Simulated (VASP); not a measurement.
# MoSe2 (P6_3/mmc) in VASP: further runs

MoSe2 is run at these levels: LDA; tasks: elastic constants.

Everything below comes from runs of VASP 6.6.1. Logs are shortened: lines on timing, memory, paths and dates and some standing lists are left out, and cuts for length are marked.

**1. The cell of the first run**

The structure is hexagonal, space group P6_3/mmc (No. 194). Conventional cell: a = 3.248 Å, b = 3.248 Å, c = 12.740 Å, α = 90.00°, β = 90.00°, γ = 120.00°. Mo (site symmetry -6m2) has 6 Se at 2.50 Å and 6 Mo at 3.25 Å within 3.3 Å. Se (site symmetry 3m) has 3 Mo at 2.50 Å and 7 Se at 3.25 to 3.31 Å within 3.4 Å.

**2. Elastic constants, LDA**

File INCAR:

```
PREC = Accurate
ENCUT = 500
EDIFF = 1E-8
ISMEAR = 0
SIGMA = 0.01
LREAL = F
LASPH = T
NELM = 120
ALGO = Normal
ISIF = 3
LWAVE = F
LCHARG = F
NBANDS = 35
IBRION = 6
NFREE = 2
POTIM = 0.015
NSW = 1
GGA_COMPAT = F
```

File KPOINTS:

```
Automatic mesh
0
Gamma
  6 6 2
```

File POSCAR:

```
MoSe2
1.0
    3.2484431262      0.0000000000      0.0000000000
   -1.6242215631      2.8132342700      0.0000000000
    0.0000000000      0.0000000000     12.7404402685
Mo Se
2 4
Direct
    0.3333333333      0.6666666667      0.2500000000
    0.6666666667      0.3333333333      0.7500000000
    0.3333333333      0.6666666667      0.6199098049
    0.6666666667      0.3333333333      0.1199098049
    0.3333333333      0.6666666667      0.8800901951
    0.6666666667      0.3333333333      0.3800901951
```

Potentials or basis: VASP PAW LDA potentials, release 64 (Mo_sv, Se).

The run is started by

```bash
$ cat potpaw_LDA.64/Mo_sv/POTCAR potpaw_LDA.64/Se/POTCAR > POTCAR
$ mpirun -np 1 vasp_std > vasp.out
```

OUTCAR:

```text
PREC = Accurate
   ENCUT = 500
   EDIFF = 1E-8
   ISMEAR = 0
   LREAL = F
   LASPH = T
   NELM = 120
   ISIF = 3
   IBRION = 6
   NFREE = 2
   POTIM = 0.015
   NSW = 1

 ion  position               nearest neighbor table
   1  0.333  0.667  0.250-   4 2.50   6 2.50   4 2.50   6 2.50   4 2.50   6 2.50
   2  0.667  0.333  0.750-   3 2.50   5 2.50   3 2.50   5 2.50   3 2.50   5 2.50
   3  0.333  0.667  0.620-   2 2.50   2 2.50   2 2.50
   4  0.667  0.333  0.120-   1 2.50   1 2.50   1 2.50
   5  0.333  0.667  0.880-   2 2.50   2 2.50   2 2.50
   6  0.667  0.333  0.380-   1 2.50   1 2.50   1 2.50

  LATTYP: Found a hexagonal cell.
 ALAT       =     3.2484431262
 C/A-ratio  =     3.9220142615

  Lattice vectors:

 A1 = (   3.2484431262,   0.0000000000,   0.0000000000)
 A2 = (  -1.6242215631,   2.8132342700,   0.0000000000)
 A3 = (   0.0000000000,   0.0000000000,  12.7404402685)

Analysis of symmetry for initial positions (statically):
=====================================================================
 Subroutine PRICEL returns:
 Original cell was already a primitive cell.

 Routine SETGRP: Setting up the symmetry group for a
 hexagonal supercell.

 Subroutine GETGRP returns: Found 24 space group operations
 (whereof 12 operations were pure point group operations)
 out of a pool of 24 trial point group operations.

The static configuration has the point symmetry D_3d.
 The point group associated with its full space group is D_6h.

Analysis of symmetry for dynamics (positions and initial velocities):
=====================================================================
 Subroutine PRICEL returns:
 Original cell was already a primitive cell.

 Routine SETGRP: Setting up the symmetry group for a
 hexagonal supercell.

 Subroutine GETGRP returns: Found 24 space group operations
 (whereof 12 operations were pure point group operations)
 out of a pool of 24 trial point group operations.

The dynamic configuration has the point symmetry D_3d.
 The point group associated with its full space group is D_6h.

 Subroutine INISYM returns: Found 24 space group operations
 (whereof 12 operations are pure point group operations),
 and found     1 'primitive' translations

----------------------------------------------------------------------------------------

                                     Primitive cell

  volume of cell :     116.4302

  direct lattice vectors                    reciprocal lattice vectors
     3.248443126  0.000000000  0.000000000     0.307839775  0.177731377  0.000000000
    -1.624221563  2.813234270  0.000000000     0.000000000  0.355462754  0.000000000
     0.000000000  0.000000000 12.740440269     0.000000000  0.000000000  0.078490223

  length of vectors
     3.248443126  3.248443126 12.740440269     0.355462754  0.355462754  0.078490223

  position of ions in fractional coordinates (direct lattice)
     0.333333333  0.666666667  0.250000000
     0.666666667  0.333333333  0.750000000
     0.333333333  0.666666667  0.619909805
     0.666666667  0.333333333  0.119909805
     0.333333333  0.666666667  0.880090195
     0.666666667  0.333333333  0.380090195

  ion indices of the primitive-cell ions
   primitive index   ion index
                 1           1
                 2           2
                 3           3
                 4           4
                 5           5
                 6           6

----------------------------------------------------------------------------------------

[... 96 lines left out ...]
   NGX = 11   NGY = 11   NGZ = 47

--------------------------------------- Ionic step        1  -------------------------------------------

 number of electron      51.9999991 magnetization

 Free energy of the ion-electron system (eV)
  ---------------------------------------------------
  ext. energy  EPLUGINS =         0.00000000
  ---------------------------------------------------
  free energy    TOTEN  =       -45.26896157 eV

  energy without entropy =      -45.26896157  energy(sigma->0) =      -45.26896157

------------------------ aborting loop because EDIFF is reached ----------------------------------------

  FORCE on cell =-STRESS in cart. coord.  units (eV):
  Direction    XX          YY          ZZ          XY          YZ          ZX
  --------------------------------------------------------------------------------------
  -------------------------------------------------------------------------------------
  Total        0.3642428      0.3642428      0.4805131     -0.0000000      0.0000000      0.0000000
  in kB        5.0122879      5.0122879      6.6122641     -0.0000000      0.0000000      0.0000000
  external PRESSURE =       5.5456133 kB  Pullay stress =       0.0000000 kB
[... 101 lines left out ...]
  FREE ENERGIE OF THE ION-ELECTRON SYSTEM (eV)
  ---------------------------------------------------
  free  energy   TOTEN  =       -45.2432417906 eV

  energy  without entropy=      -45.2432417906  energy(sigma->0) =      -45.24324179

[... ionic steps 4 to 18 ...]

--------------------------------------- Ionic step       19  -------------------------------------------

 number of electron      51.9999992 magnetization

------------------------ aborting loop because EDIFF is reached ----------------------------------------
[... 75 lines left out ...]
--------------------------------------- Ionic step       21  -------------------------------------------

 number of electron      51.9999992 magnetization

 Free energy of the ion-electron system (eV)
  ---------------------------------------------------
  ext. energy  EPLUGINS =         0.00000000
  ---------------------------------------------------
  free energy    TOTEN  =       -45.26836239 eV

  energy without entropy =      -45.26836239  energy(sigma->0) =      -45.26836239

 E-fermi :   6.9866     XC(G=0): -11.1489

 val. band max:        6.9119444364   @ k =   0.0000   0.0000   0.0000
 cond. band min:       7.6595838734   @ k =   0.1667   0.1667   0.0000
 fundamental gap:      0.7476394370
 Fermi energy:         6.9865788365

 k-point     1 :       0.0000    0.0000    0.0000
  band No.  band energies     occupation
      1     -53.9135      2.00000
      2     -53.9073      2.00000
      3     -28.3104      2.00000
      4     -28.3020      2.00000
      5     -28.0662      2.00000
      6     -28.0662      2.00000
[... 554 lines left out ...]
  FREE ENERGIE OF THE ION-ELECTRON SYSTEM (eV)
  ---------------------------------------------------
  free  energy   TOTEN  =       -45.2683623934 eV

  energy  without entropy=      -45.2683623934  energy(sigma->0) =      -45.26836239

 INTERNAL STRAIN TENSORS FROM STRAINED CELLS
 ============================================

 INTERNAL STRAIN TENSOR FOR ION    1 for displacements in x,y,z  (eV/Angst):
          X           Y           Z          XY          YZ          ZX
  --------------------------------------------------------------------------------
  x     0.00000    -0.00000    -0.00000    -7.30379     0.00000     0.00000
  y    -7.31152     7.31904    -0.00000    -0.00011    -0.00008     0.00002
  z     0.00000     0.00000    -0.00000    -0.00000    -0.00056    -0.00000

 INTERNAL STRAIN TENSORS FROM DISPLACED ATOMS
 ============================================

 INTERNAL STRAIN TENSOR FOR ION    1 for displacements in x,y,z  (eV/Angst):
          X           Y           Z          XY          YZ          ZX
  --------------------------------------------------------------------------------
  x     0.00000     0.00000     0.00000    -7.29883     0.00000     0.00000
  y    -7.29883     7.29883    -0.00000     0.00000     0.00000     0.00000
  z    -0.00000     0.00000     0.00000    -0.00000     0.00000     0.00000

 INTERNAL STRAIN TENSOR FOR ION    6 for displacements in x,y,z  (eV/Angst):
          X           Y           Z          XY          YZ          ZX
  --------------------------------------------------------------------------------
  x     0.00000     0.00000     0.00000     3.74664     0.00000   -13.35766
  y     3.74664    -3.74664     0.00000     0.00000   -13.35766     0.00000
  z   -10.17444   -10.17444   -27.36761     0.00000     0.00000     0.00000

 Eigenvectors and eigenvalues of the dynamical matrix
 ----------------------------------------------------

   1 f  =   10.747011 THz    67.525462 2PiTHz  358.481702 cm-1    44.446046 meV
             X         Y         Z           dx          dy          dz
     -0.000000  1.875490  3.185110     0.000000   -0.000000   -0.557348
      1.624222  0.937745  9.555330    -0.000000   -0.000000    0.557348
     -0.000000  1.875490  7.897924     0.000000    0.000000   -0.307704
      1.624222  0.937745  1.527704    -0.000000    0.000000    0.307704
     -0.000000  1.875490 11.212737     0.000000    0.000000   -0.307704
      1.624222  0.937745  4.842516    -0.000000    0.000000    0.307704
[... 145 lines left out ...]
  18 f/i=    0.001122 THz     0.007048 2PiTHz    0.037416 cm-1     0.004639 meV
             X         Y         Z           dx          dy          dz
     -0.000000  1.875490  3.185110    -0.000000    0.000000   -0.434639
      1.624222  0.937745  9.555330    -0.000000    0.000000   -0.434639
     -0.000000  1.875490  7.897924    -0.000000    0.000000   -0.394391
      1.624222  0.937745  1.527704    -0.000000    0.000000   -0.394391
     -0.000000  1.875490 11.212737    -0.000000    0.000000   -0.394391
      1.624222  0.937745  4.842516    -0.000000    0.000000   -0.394391

--------------------------------------------------------------------------------------------------------

 ELASTIC MODULI CONTR FROM IONIC RELAXATION (kBar)
 Direction    XX          YY          ZZ          XY          YZ          ZX
 --------------------------------------------------------------------------------
 XX        -401.8755   -235.9685   -857.8493     -0.0000     -0.0000     -0.0000
 YY        -235.9685   -401.8755   -857.8493      0.0000      0.0000      0.0000
 ZZ        -857.8493   -857.8493  -2307.4779     -0.0000     -0.0000      0.0000
 XY          -0.0000      0.0000     -0.0000    -82.9535     -0.0000     -0.0000
 YZ          -0.0000      0.0000     -0.0000     -0.0000  -1146.9062     -0.0000
 ZX          -0.0000      0.0000      0.0000      0.0000     -0.0000  -1146.9063
 --------------------------------------------------------------------------------

 TOTAL ELASTIC MODULI (kBar)
 Direction    XX          YY          ZZ          XY          YZ          ZX
 --------------------------------------------------------------------------------
 XX        1973.9101    458.8116    136.8880     -0.0000     -0.0000     -0.0000
 YY         458.8116   1973.9101    136.8880      0.0000      0.0000      0.0000
 ZZ         136.8880    136.8880    539.6709     -0.0000     -0.0000      0.0000
 XY          -0.0000      0.0000     -0.0000    757.5493     -0.0000     -0.0000
 YZ          -0.0000      0.0000     -0.0000     -0.0000    205.8204     -0.0000
 ZX          -0.0000      0.0000      0.0000      0.0000     -0.0000    205.8204
 --------------------------------------------------------------------------------
```

It took 17 min on 1 thread of Intel Xeon Platinum 8259CL at 2.50GHz (Skylake/Cascade Lake), shared host; peak memory 0.37 GiB.

What came out:

```
Voigt bulk modulus                                      : 67 GPa
Highest phonon frequency at Γ, LO-TO splitting left out : 358 cm⁻¹
```

Phonon frequencies in cm⁻¹ (negative: imaginary):
```csv
q point,frequencies
"(0.000, 0.000, 0.000)",0 0 0 29 29 45 170 170 172 172 245 248 290 290 290 290 355 358
```

Elastic tensor in Voigt notation (GPa, in the Cartesian axes of the cell as first typed):
```
198  46  14   0   0   0
 46 198  14   0   0   0
 14  14  55   0   0   0
  0   0   0  21   0   0
  0   0   0   0  21   0
  0   0   0   0   0  76
```

Clamped-ion elastic tensor (GPa):
```
238  70 100   0   0   0
 70 238 100   0   0   0
100 100 285   0   0   0
  0   0   0 135   0   0
  0   0   0   0 135   0
  0   0   0   0   0  84
```

Pressure term: the cell is under a pressure of 0.55 GPa, the mean of the first three numbers on OUTCAR's first "in kB" line. By the convention of its IBRION = 6 tables, VASP leaves the pressure out of the nine constants of the upper-left block (C11, C12, …, C33). The slopes of stress against strain, which give the moduli and decide stability, include it. So 0.55 GPa was added to those nine, and the others, such as C44, are unchanged. That makes C11 198 GPa in place of 197, and the Voigt bulk modulus 67 GPa in place of 66. The table in the OUTCAR excerpt is as VASP printed it.

Caveat: the k points lie up to 0.37 Å⁻¹ apart.

**3. Elastic constants, LDA**

File INCAR:

```
SYSTEM = MoSe2
PREC = Accurate
ENCUT = 500
EDIFF = 1E-8
ISMEAR = 0
SIGMA = 0.01
LREAL = .FALSE.
LASPH = .TRUE.
NELM = 120
ALGO = Normal
ISIF = 3
LWAVE = .FALSE.
LCHARG = .FALSE.
NBANDS = 35
IBRION = 6
NFREE = 2
POTIM = 0.015
NSW = 1
GGA_COMPAT = .FALSE.
```

File KPOINTS:

```
regular mesh
0
G
  6 6 2
  0 0 0
```

POSCAR is that of step 2.

Potentials or basis: VASP PAW LDA potentials, release 64 (Mo_sv, Se).

The run is started by

```bash
$ cat potpaw_LDA.64/Mo_sv/POTCAR potpaw_LDA.64/Se/POTCAR > POTCAR
$ mpirun -np 1 vasp_std > vasp.out
```

Run time: 23 min. Hardware: 1 thread of Oxide Virtual Turin-like, shared host; peak memory 0.34 GiB.

The run converged. Its results:

* Voigt bulk modulus: 67 GPa
* Highest phonon frequency at Γ, LO-TO splitting left out: 358 cm⁻¹

Phonon frequencies in cm⁻¹ (negative: imaginary):
```
              q point                                                     frequencies
(0.000, 0.000, 0.000)  0 0 0 29 29 45 170 170 172 172 245 248 290 290 290 290 355 358
```

Elastic tensor in Voigt notation (GPa, in the Cartesian axes of the cell as first typed):
```
198  46  14   0   0   0
 46 198  14   0   0   0
 14  14  55   0   0   0
  0   0   0  21   0   0
  0   0   0   0  21   0
  0   0   0   0   0  76
```

Clamped-ion elastic tensor (GPa):
```
238  70 100   0   0   0
 70 238 100   0   0   0
100 100 285   0   0   0
  0   0   0 135   0   0
  0   0   0   0 135   0
  0   0   0   0   0  84
```

Pressure term: here the cell is under a pressure of 0.55 GPa, so 0.55 GPa was added to the nine constants of the upper-left block (C11, C12, …, C33). That makes C11 198 GPa in place of 197, and the Voigt bulk modulus 67 GPa in place of 66.

Caveat: the k points lie up to 0.37 Å⁻¹ apart.
